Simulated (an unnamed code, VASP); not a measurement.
ZnO in VASP and in the unnamed code

Contents of INCAR:

```
SYSTEM = ZnO
PREC = Accurate
ENCUT = 600
EDIFF = 1E-6
ISMEAR = 0
SIGMA = 0.1
LREAL = .FALSE.
LASPH = .TRUE.
NELM = 60
ALGO = Normal
ISIF = 3
LWAVE = .FALSE.
LCHARG = .FALSE.
GGA = PE
IBRION = 2
NSW = 90
EDIFFG = -0.04
```

The input KPOINTS:

```
regular mesh
0
G
  4 4 4
  0 0 0
```

POSCAR

```
ZnO
1.0
   -2.8654131000      2.8654131000      2.8654131000
    2.8654131000     -2.8654131000      2.8654131000
    2.8654131000      2.8654131000     -2.8654131000
Zn O
6 6
Direct
    0.1250000000      0.7500000000      0.8750000000
    0.6250000000      0.3750000000      0.2500000000
    0.7500000000      0.8750000000      0.1250000000
    0.8750000000      0.1250000000      0.7500000000
    0.3750000000      0.2500000000      0.6250000000
    0.2500000000      0.6250000000      0.3750000000
    0.7500000000      0.3750000000      0.6250000000
    0.1250000000      0.8750000000      0.2500000000
    0.2500000000      0.1250000000      0.8750000000
    0.3750000000      0.6250000000      0.7500000000
    0.8750000000      0.2500000000      0.1250000000
    0.6250000000      0.7500000000      0.3750000000
```

Input for the unnamed code:

```yaml
crystal:
  lattice:
    - [-2.8654131, 2.8654131, 2.8654131]
    - [2.8654131, -2.8654131, 2.8654131]
    - [2.8654131, 2.8654131, -2.8654131]
  atoms:
    - { symbol: Zn, position: [0.125, 0.75, 0.875] }
    - { symbol: Zn, position: [0.625, 0.375, 0.25] }
    - { symbol: Zn, position: [0.75, 0.875, 0.125] }
    - { symbol: Zn, position: [0.875, 0.125, 0.75] }
    - { symbol: Zn, position: [0.375, 0.25, 0.625] }
    - { symbol: Zn, position: [0.25, 0.625, 0.375] }
    - { symbol: O, position: [0.75, 0.375, 0.625] }
    - { symbol: O, position: [0.125, 0.875, 0.25] }
    - { symbol: O, position: [0.25, 0.125, 0.875] }
    - { symbol: O, position: [0.375, 0.625, 0.75] }
    - { symbol: O, position: [0.875, 0.25, 0.125] }
    - { symbol: O, position: [0.625, 0.75, 0.375] }
basis:
  ecutwfc: 420
kpoints:
  mp_grid: { grid: [4, 4, 4] }
hamiltonian:
  xc: pbe
scf:
  occupations: { method: gaussian, width: 0.1 }
  lower_state_search: "off"
output:
  forces: true
  stress: true
  eigenvalues: true
relax:
  adjacent_minimum: "off"
  f_tol: 0.04
  max_steps: 70
  cell: { stress_tol: 0.4 }
```

Alike in both runs: task relaxation of cell and atoms; functional PBE; k mesh 4 × 4 × 4; occupations gaussian, width 0.1 eV; no spin polarisation.

```csv
,VASP,unnamed code
version,VASP 6.6.1,unnamed code
potentials or method,"VASP PAW PBE potentials, release 64 (Zn, O), cutoff 600 eV","scalar-relativistic, plane waves, PAW"
valence electrons in the cell,108,108
```

VASP gave:

- gap on the k mesh at the Fermi level, each at its own relaxed structure (eV): 0.43
- relaxed volume (Å³/atom): 11.82
- relaxed cell length with the largest relative difference (Å): 5.690

Which values does the unnamed code return?

gap on the k mesh at the Fermi level, each at its own relaxed structure (eV): 0.44; relaxed volume (Å³/atom): 11.79; relaxed cell length with the largest relative difference (Å): 5.686.

Noted on VASP's run: the volume moved by over 15 %.

Cost of the runs:

|  | VASP | unnamed code |
| --- | --- | --- |
| wall time | not given | 52 s |
| run on | 1 core | 1 thread |
| processor | Intel Xeon 6975P-C (Granite Rapids) | Intel Xeon |
| launch command | `mpirun -np 1 vasp_std > vasp.out` | `dft run input.yaml --threads 1 --pin off --max-ram 2560MiB --backend cpu --events-out ev --progress --plain --runs-dir out` |

Each time is that of a single run on a host shared with other jobs, which can slow it. The unnamed code's time covers its whole relaxation, of 9 steps. The unnamed code was a development build. These times show the scale of the cost.
